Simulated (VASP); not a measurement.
# B (P-4m2) in VASP: settings compared, part 2 of 3

VASP 6.6.1.

**3. Single point, PBE**

This run uses another cell than the first one, of 9.43 Å³/atom.

Input file INCAR:

```
ALGO     = Normal         # electronic algorithm
EDIFF    = 1E-6           # SCF threshold, eV
ENCUT    = 500            # plane-wave cutoff, eV
GGA      = PE             # functional
GGA_COMPAT= F            
ISIF     = 2              # what is computed and relaxed
ISMEAR   = 0              # smearing method
LASPH    = T              # aspherical terms in the spheres
LCHARG   = F              # write CHGCAR
LREAL    = F              # projectors in reciprocal space
LWAVE    = F              # write WAVECAR
NBANDS   = 16             # bands
NELM     = 120            # most SCF steps
PREC     = Accurate       # precision mode
SIGMA    = 0.1            # smearing width, eV
```

Input file KPOINTS:

```
k-points
0
Gamma
  6 6 4
```

Input file POSCAR:

```
B
1.0
    3.3089738133      0.0000000000      0.0000000000
    0.0000000000      3.3089738133      0.0000000000
    0.0000000000      0.0000000000      4.3049732861
B
5
Direct
    0.0000000000      0.2506571192      0.6594432856
    0.2506571192      0.0000000000      0.3405567144
    0.7493428808      0.0000000000      0.3405567144
    0.0000000000      0.7493428808      0.6594432856
    0.0000000000      0.0000000000      0.0000000000
```

Potentials or basis: VASP PAW PBE potentials, release 64 (B).

On the command line:

```sh
cat potpaw_PBE.64/B/POTCAR > POTCAR
mpirun -np 1 vasp_std > vasp.out
```

OUTCAR:

```text
EDIFF = 1E-6
   ENCUT = 500
   GGA = PE
   ISIF = 2
   ISMEAR = 0
   LASPH = T
   LREAL = F
   NELM = 120
   PREC = Accurate

 ion  position               nearest neighbor table
   1  0.000  0.251  0.659-   4 1.65   4 1.66   5 1.68   3 1.81   2 1.81
   2  0.251  0.000  0.341-   3 1.65   3 1.66   5 1.68   1 1.81   4 1.81
   3  0.749  0.000  0.341-   2 1.65   2 1.66   5 1.68   4 1.81   1 1.81
   4  0.000  0.749  0.659-   1 1.65   1 1.66   5 1.68   3 1.81   2 1.81
   5  0.000  0.000  0.000-   1 1.68   2 1.68   3 1.68   4 1.68

  LATTYP: Found a simple tetragonal cell.
 ALAT       =     3.3089738133
 C/A-ratio  =     1.3009995029

  Lattice vectors:

 A1 = (   3.3089738133,   0.0000000000,   0.0000000000)
 A2 = (   0.0000000000,   3.3089738133,   0.0000000000)
 A3 = (   0.0000000000,   0.0000000000,   4.3049732861)

Analysis of symmetry for initial positions (statically):
=====================================================================
 Subroutine PRICEL returns:
 Original cell was already a primitive cell.

 Routine SETGRP: Setting up the symmetry group for a
 simple tetragonal supercell.

 Subroutine GETGRP returns: Found  8 space group operations
 (whereof  8 operations were pure point group operations)
 out of a pool of 16 trial point group operations.

The static configuration has the point symmetry D_2d.

Analysis of symmetry for dynamics (positions and initial velocities):
=====================================================================
 Subroutine PRICEL returns:
 Original cell was already a primitive cell.

 Routine SETGRP: Setting up the symmetry group for a
 simple tetragonal supercell.

 Subroutine GETGRP returns: Found  8 space group operations
 (whereof  8 operations were pure point group operations)
 out of a pool of 16 trial point group operations.

The dynamic configuration has the point symmetry D_2d.

 Subroutine INISYM returns: Found  8 space group operations
 (whereof  8 operations are pure point group operations),
 and found     1 'primitive' translations

----------------------------------------------------------------------------------------

                                     Primitive cell

  volume of cell :      47.1365

  direct lattice vectors                    reciprocal lattice vectors
     3.308973813  0.000000000  0.000000000     0.302208496  0.000000000  0.000000000
     0.000000000  3.308973813  0.000000000     0.000000000  0.302208496  0.000000000
     0.000000000  0.000000000  4.304973286     0.000000000  0.000000000  0.232289479

  length of vectors
     3.308973813  3.308973813  4.304973286     0.302208496  0.302208496  0.232289479

  position of ions in fractional coordinates (direct lattice)
     0.000000000  0.250657119  0.659443286
     0.250657119  0.000000000  0.340556714
     0.749342881  0.000000000  0.340556714
     0.000000000  0.749342881  0.659443286
     0.000000000  0.000000000  0.000000000

  ion indices of the primitive-cell ions
   primitive index   ion index
                 1           1
                 2           2
                 3           3
                 4           4
                 5           5

[... 25 lines left out ...]

 Following reciprocal coordinates:
            Coordinates               Weight
  0.000000  0.000000  0.000000      1.000000
  0.166667  0.000000  0.000000      4.000000
  0.333333  0.000000  0.000000      4.000000
  0.500000  0.000000  0.000000      2.000000
  0.166667  0.166667  0.000000      4.000000
  0.333333  0.166667  0.000000      8.000000
[... 16 lines left out ...]
  0.333333  0.000000  0.500000      4.000000
  0.500000  0.000000  0.500000      2.000000
 [... further k-points ...]
   k-points           NKPTS =     30   k-points in BZ     NKDIM =     30   number of bands    NBANDS=     16
   number of dos      NEDOS =    301   number of ions     NIONS =      5
   total plane-waves  NPLWV =  18432
   dimension x,y,z NGX =    24 NGY =   24 NGZ =   32
   dimension x,y,z NGXF=    48 NGYF=   48 NGZF=   64
   ions per type =               5
   NGX,Y,Z   is equivalent  to a cutoff of  12.06, 12.06, 12.36 a.u.
   NGXF,Y,Z  is equivalent  to a cutoff of  24.12, 24.12, 24.71 a.u.
 SYSTEM =  unknown system
   PREC   = accura    normal or accurate (medium, high low for compatibility)
   ISTART =      0    job   : 0-new  1-cont  2-samecut
   ICHARG =      2    charge: 1-file 2-atom 10-const
   ISPIN  =      1    spin polarized calculation?
   LNONCOLLINEAR =      F non collinear calculations
   LSORBIT =      F    spin-orbit coupling
   LASPH  =      T    aspherical Exc in radial PAW
   ENCUT  =  500.0 eV  36.75 Ry    6.06 a.u.   6.03  6.03  7.85*2*pi/ulx,y,z
   NELM   =    120;   NELMIN=  2; NELMDL= -5     # of ELM steps
   EDIFF  = 0.1E-05   stopping-criterion for ELM
   LREAL  =      F    real-space projection
   EDIFFG = 0.1E-04   stopping-criterion for IOM
   NSW    =      0    number of steps for IOM
   IBRION =     -1    ionic relax: 0-MD 1-quasi-New 2-CG
   NFREE  =      0    steps in history (QN), initial steepest desc. (CG)
   ISIF   =      2    stress and relaxation
   ISYM   =      2    0-nonsym 1-usesym 2-fastsym
   POTIM  = 0.5000    time-step for ionic-motion
   TEBEG  =    0.0;   TEEND  =   0.0 temperature during run
   PSTRESS=    0.0 pullay stress
   NELECT =      15.0000    total number of electrons
   NUPDOWN=      -1.0000    fix difference up-down
   EMIN   =  10.00;   EMAX   =-10.00  energy-range for DOS
   EFERMI =   0.00;   METHOD = LEGACY
   ISMEAR =     0;   SIGMA  =   0.10  broadening in eV -4-tet -1-fermi 0-gaus
   EFERMI_NEDOS =   21; number of points for ismear=-14 and -15
   IALGO  =     38    algorithm
   IMIX   =      4    mixing-type and parameters
     AMIX     =   0.40;   BMIX     =  1.00
     AMIX_MAG =   1.60;   BMIX_MAG =  1.00
  volume/ion in A,a.u.               =       9.43        63.62
  Fermi-wavevector in a.u.,A,eV,Ry     =   1.117685  2.112119 16.996676  1.249220
  Thomas-Fermi vector in A             =   2.254310
   LORBIT       =      0    0 simple, 1 ext, 2 COOP (PROOUT), +10 PAW based schemes
   GGA     = PE    functional components
   LHFCALC =     F    Hartree Fock is set to
   AEXX    =    0.0000 exact exchange contribution
   IVDW    =     0    specifies the selected vdW correction
   LEPSILON=     F    determine dielectric tensor
   LRPA    =     F    only Hartree local field effects (RPA)
 non-spin polarized calculation
 Gauss-broadening in eV      SIGMA  =   0.10
  energy-cutoff  :      500.00
  volume of cell :       47.14
 maximum number of plane-waves:      1216
   NGX = 13   NGY = 13   NGZ = 15

 number of electron      15.0000000 magnetization

 Free energy of the ion-electron system (eV)
  ---------------------------------------------------
  ext. energy  EPLUGINS =         0.00000000
  ---------------------------------------------------
  free energy    TOTEN  =       -30.56618702 eV

  energy without entropy =      -30.55674397  energy(sigma->0) =      -30.56146550

 E-fermi :   3.9195     XC(G=0): -10.2216

 val. band max:        3.9110727185   @ k =   0.1667   0.0000   0.0000
 cond. band min:       3.9418469776   @ k =   0.5000   0.1667   0.2500
 fundamental gap:      0.0307742591
 Fermi energy:         3.9195264860

 k-point     1 :       0.0000    0.0000    0.0000
  band No.  band energies     occupation
      1     -11.1117      2.00000
      2      -5.3182      2.00000
      3      -4.4690      2.00000
      4      -1.6798      2.00000
      5      -0.7560      2.00000
      6       0.5903      2.00000
[... 433 lines left out ...]
      3      -4.7301      2.00000
      4      -2.1602      2.00000
      5      -0.8607      2.00000
      6      -0.0870      2.00000
[... 8 lines left out ...]
     15      13.9856      0.00000
     16      15.1605      0.00000

 [... further k-points ...]

------------------------ aborting loop because EDIFF is reached ----------------------------------------

  FORCE on cell =-STRESS in cart. coord.  units (eV):
  Direction    XX          YY          ZZ          XY          YZ          ZX
  --------------------------------------------------------------------------------------
  -------------------------------------------------------------------------------------
  Total        0.0265326      0.0265326      0.0657708      0.0000000      0.0000000      0.0000000
  in kB        0.9018488      0.9018488      2.2355613      0.0000000      0.0000000      0.0000000
  external PRESSURE =       1.3464196 kB  Pullay stress =       0.0000000 kB

 VOLUME and BASIS-vectors are now :
 -----------------------------------------------------------------------------
  energy-cutoff  :      500.00
  volume of cell :       47.14
      direct lattice vectors                 reciprocal lattice vectors
     3.308973813  0.000000000  0.000000000     0.302208496  0.000000000  0.000000000
     0.000000000  3.308973813  0.000000000     0.000000000  0.302208496  0.000000000
     0.000000000  0.000000000  4.304973286     0.000000000  0.000000000  0.232289479

 POSITION                                       TOTAL-FORCE (eV/Angst)
 -----------------------------------------------------------------------------------
      0.00000      0.82942      2.83889         0.000000      0.019132      0.009264
      0.82942      0.00000      1.46609         0.019132     -0.000000     -0.009264
      2.47956      0.00000      1.46609        -0.019132      0.000000     -0.009264
      0.00000      2.47956      2.83889        -0.000000     -0.019132      0.009264
      0.00000      0.00000      0.00000         0.000000      0.000000     -0.000000
 -----------------------------------------------------------------------------------
    total drift:                               -0.000000     -0.000000      0.000000

  FREE ENERGIE OF THE ION-ELECTRON SYSTEM (eV)
  ---------------------------------------------------
  free  energy   TOTEN  =       -30.5661870250 eV

  energy  without entropy=      -30.5567439738  energy(sigma->0) =      -30.56146550
```

Wall time 8.1 s (1 thread of Intel Xeon 8481C, shared host); peak memory 0.15 GiB.

Results:

- Free energy: -30.5662 eV
- Pressure: 0.1 GPa
- Largest force: 0.021 eV/Å
- Band gap on the k mesh: zero (an odd number of electrons rules out a gap without spin polarisation)

Forces on the atoms (eV/Å):
```
B    0.000  0.019  0.009
B    0.019  0.000 -0.009
B   -0.019  0.000 -0.009
B    0.000 -0.019  0.009
B    0.000  0.000  0.000
```

Levels at points of the mesh, in eV from the Fermi level:
```
           k point  band 4  band 5  band 6  band 7  band 8  band 9  band 10  band 11
(0.00, 0.00, 0.00)   -5.60   -4.68   -3.33   -3.33    0.94    0.94     5.73     7.38
(0.50, 0.00, 0.00)   -7.22   -4.77   -3.30   -1.74   -1.15    1.39     1.53     7.83
(0.50, 0.50, 0.00)   -8.08   -6.21   -3.10   -2.30   -2.30    0.08     0.08     3.79
(0.00, 0.00, 0.50)   -4.82   -4.57   -3.00   -3.00   -0.06   -0.06     4.31     5.98
(0.50, 0.00, 0.50)   -6.08   -4.78   -4.01   -1.47    0.80    1.67     3.49     4.63
(0.50, 0.50, 0.50)   -7.64   -4.86   -4.86   -3.22   -2.56    1.56     5.12     5.12
```

Caveat: the k points lie up to 0.36 Å⁻¹ apart, too coarse for converged energies and pressures of a metal; an odd number of electrons without spin polarisation forces a metal; a magnetic or distorted state may lie lower.

**4. Single point, PBE**

This run uses another cell than the first one, of 9.90 Å³/atom.

Input file INCAR:

```
PREC = Accurate
ENCUT = 500
EDIFF = 1E-6
ISMEAR = 0
SIGMA = 0.1
LREAL = F
LASPH = T
NELM = 120
ALGO = Normal
ISIF = 2
LWAVE = F
LCHARG = F
GGA = PE
NBANDS = 16
GGA_COMPAT = F
```

Input file KPOINTS:

```
regular mesh
0
Gamma
  4 4 6
```

Input file POSCAR:

```
B
1.0
    3.7633097600      0.0000000000      0.0000000000
    0.0000000000      3.7633097600      0.0000000000
    0.0000000000      0.0000000000      3.4949196900
B
5
Direct
    0.0000000000      0.2696323400      0.6193693800
    0.2696323400      0.0000000000      0.3806306200
    0.7303676600      0.0000000000      0.3806306200
    0.0000000000      0.7303676600      0.6193693800
    0.0000000000      0.0000000000      0.0000000000
```

On the command line:

```sh
cat potpaw_PBE.64/B/POTCAR > POTCAR
mpirun -np 1 vasp_std > vasp.out
```

Run time: 18 s. Hardware: 1 thread of Intel Xeon 8481C, shared host; peak memory 0.15 GiB.

Results (log left out):

* Free energy: -27.4659 eV
* Pressure: 13.5 GPa
* Largest force: 3.216 eV/Å
* Band gap on the k mesh: zero (an odd number of electrons rules out a gap without spin polarisation)

Forces on the atoms (eV/Å):
```
B    0.000  2.998  1.162
B    2.998  0.000 -1.162
B   -2.998  0.000 -1.162
B    0.000 -2.998  1.162
B    0.000  0.000  0.000
```

Stress tensor (GPa, compression positive):
```
 6.51  0.00  0.00
 0.00  6.51  0.00
 0.00  0.00 27.53
```

Levels at points of the mesh, in eV from the Fermi level:
```tsv
k point	band 3	band 4	band 5	band 6	band 7	band 8	band 9	band 10	band 11	band 12
(0.00, 0.00, 0.00)	-5.58	-4.98	-4.98	-4.03	-3.54	1.53	1.53	1.73	8.41	9.08
(0.50, 0.00, 0.00)	-5.97	-4.71	-4.15	-2.88	-1.00	-0.78	0.68	1.97	6.35	7.87
(0.50, 0.50, 0.00)	-8.08	-5.60	-3.41	-2.49	-0.44	-0.44	1.00	1.00	7.87	8.42
(0.00, 0.00, 0.50)	-5.11	-3.68	-3.68	-3.58	-1.53	-1.53	0.48	2.17	5.53	8.41
(0.50, 0.00, 0.50)	-7.43	-4.83	-4.22	-2.65	-1.26	-0.23	1.50	2.16	7.66	8.12
(0.50, 0.50, 0.50)	-6.79	-6.79	-4.35	-4.35	-2.63	2.71	2.87	2.87	3.99	8.91
```

Caveat: the k points lie up to 0.42 Å⁻¹ apart, too coarse for converged energies and pressures of a metal; an odd number of electrons without spin polarisation forces a metal; a magnetic or distorted state may lie lower.

[end of part 2 of 3]

The gap in the log of VASP goes by the Fermi energy; the results here count the filled bands.